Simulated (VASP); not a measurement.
A run of VASP 6.6.1 is set up as follows.

Contents of INCAR:

```
PREC = Accurate ; ENCUT = 520
EDIFF = 1E-6 ; ISMEAR = 0
SIGMA = 0.1 ; LREAL = F
LASPH = T ; NELM = 150
ALGO = Normal ; ISIF = 2
LWAVE = F ; LCHARG = F
ISPIN = 2 ; MAGMOM = 0 0 1 1 1
LORBIT = 11 ; GGA = PE
NBANDS = 21
```

File KPOINTS:

```
regular mesh
0
Gamma
  6 6 4
```

POSCAR

```
B2C3
1.0
    2.7936021591      0.0000000000      0.0000000000
   -1.3968010795      2.4193304378      0.0000000000
    0.0000000000      0.0000000000      6.0870547318
B C
2 3
Direct
    0.3333333333      0.6666666667      0.3587209546
    0.6666666667      0.3333333333      0.3587209546
    0.3333333333      0.6666666667      0.0632818464
    0.6666666667      0.3333333333      0.0632818464
    0.0000000000      0.0000000000      0.4655480881
```

Potentials or basis: VASP PAW PBE potentials, release 64 (B, C).

Command:

```bash
$ cat potpaw_PBE.64/B/POTCAR potpaw_PBE.64/C/POTCAR > POTCAR
$ mpirun -np 1 vasp_std > vasp.out
```

(1) What does it give for the band gap on the k mesh?

(2) Estimate the pressure.

(3) Predict the largest force.

(4) What does it give for the net moment?

Results:

(1) zero (filled and empty bands overlap).

(2) 0.2 GPa.

(3) 0.012 eV/Å.

(4) 0.00 μB per cell.

Caveat: the k points lie up to 0.43 Å⁻¹ apart, too coarse for converged energies and pressures of a metal; this functional lacks dispersion, which binds layers or chains, so the pressure and a relaxed spacing across them are unreliable.

Time and hardware: the PBE single point behind this (5 atoms in its input) took 99 s (wall time) on one MPI rank of AMD EPYC 7R43 (Zen 3). The host was shared, so the time is rough.
